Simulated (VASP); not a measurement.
## AlAs: single point with PBE+D3(BJ)

System: AlAs, a slab with vacuum.

```
CELL_PARAMETERS angstrom
3.96900 0.00000 0.00000
-1.98450 3.43725 0.00000
0.00000 0.00000 28.00000
ATOMIC_POSITIONS crystal
Al 0.33333 0.66667 0.51786
As 0.66667 0.33333 0.48214
```

| Item | Value |
| --- | --- |
| Program | VASP 6.6.1 |
| Task | single point |
| Functional | PBE |
| Dispersion | D3(BJ) |
| Potentials or basis | VASP PAW PBE potentials, release 64 (Al, As) |
| Cutoff | 400 eV |
| k mesh | 9 × 9 × 1 |
| Occupations | gaussian, width 0.02 eV |
| Spin | no spin polarisation |
| Dipole correction | yes |
| Further INCAR settings | ALGO = Normal; EDIFF = 1e-06; NBANDS = 11; NELMDL = -8 |

| Property | Result |
| --- | --- |
| Largest force | 1.713 eV/Å |
| Band gap on the k mesh | 0.73 eV (least direct gap 1.02 eV) |
| Dispersion energy per atom | -0.135 eV |

Forces in eV/Å, atoms in the order of the input:
```
Al   0.000  0.000 -1.713
As   0.000  0.000  1.713
```

Levels at points of the mesh, in eV from the valence-band top:
| k point | band 2 | band 3 | band 4 | band 5 | band 6 | band 7 |
| --- | --- | --- | --- | --- | --- | --- |
| (0.00, 0.00, 0.00) | -3.42 | 0.00 | 0.00 | 1.02 | 2.84 | 3.52 |

Wall time 37 s on 1 thread of Intel(R) Xeon(R) 6975P-C (Granite Rapids) (shared host), peak memory 0.39 GiB.
